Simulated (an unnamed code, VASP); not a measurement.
## Ag in VASP and in the unnamed code

```
Ag
1.0
     0.00000    2.06750    2.06750
     2.06750    0.00000    2.06750
     2.06750    2.06750    0.00000
Ag
1
Direct
  0.00000 0.00000 0.00000
```

Alike in both runs: task single point; functional LDA; k mesh 8 × 8 × 8; occupations gaussian, width 0.1 eV; no spin polarisation.

```csv
,VASP,unnamed code
version,VASP 6.6.1,unnamed code
potentials or method,"VASP PAW LDA potentials, release 64 (Ag)","scalar-relativistic, plane waves, PAW"
plane-wave cutoff (eV),520,420
valence electrons in the cell,11,19
```

The unnamed code gave:

| Quantity | Value |
| --- | --- |
| gap on the k mesh at the Fermi level (eV) | none |
| pressure (GPa) | -9.8 |

Question: What did VASP give for the same quantities?

Answer: gap on the k mesh at the Fermi level (eV): none; pressure (GPa): -9.6.

The unnamed code warns that its potentials were made for another functional, while VASP's fit it. LDA's correlation is that of Perdew and Zunger in VASP and of Perdew and Wang (1992) in the unnamed code. A gap of «none» marks a metal or a gap that the smearing closes. VASP's potentials hold 11 valence electrons a cell and the unnamed code's 19, so a difference there can come from the potentials and not from the codes.

Cost of the runs:

|  | VASP | unnamed code |
| --- | --- | --- |
| wall time | not given | 0.34 s |
| run on | 1 core | 4 threads |
| processor | Intel Xeon Platinum 8259CL (Skylake/Cascade Lake) | Arm Neoverse V1 |
| launch command | `mpirun -np 1 vasp_std > vasp.out` | `dft run input.yaml --threads 4 --pin off --max-ram 10240MiB --backend cpu --events-out ev --progress --plain --runs-dir out` |

Each time is that of a single run on a shared host, so it is rough. A run may also have computed things that aren't shown. The unnamed code was a development build. These times show the scale of the cost.
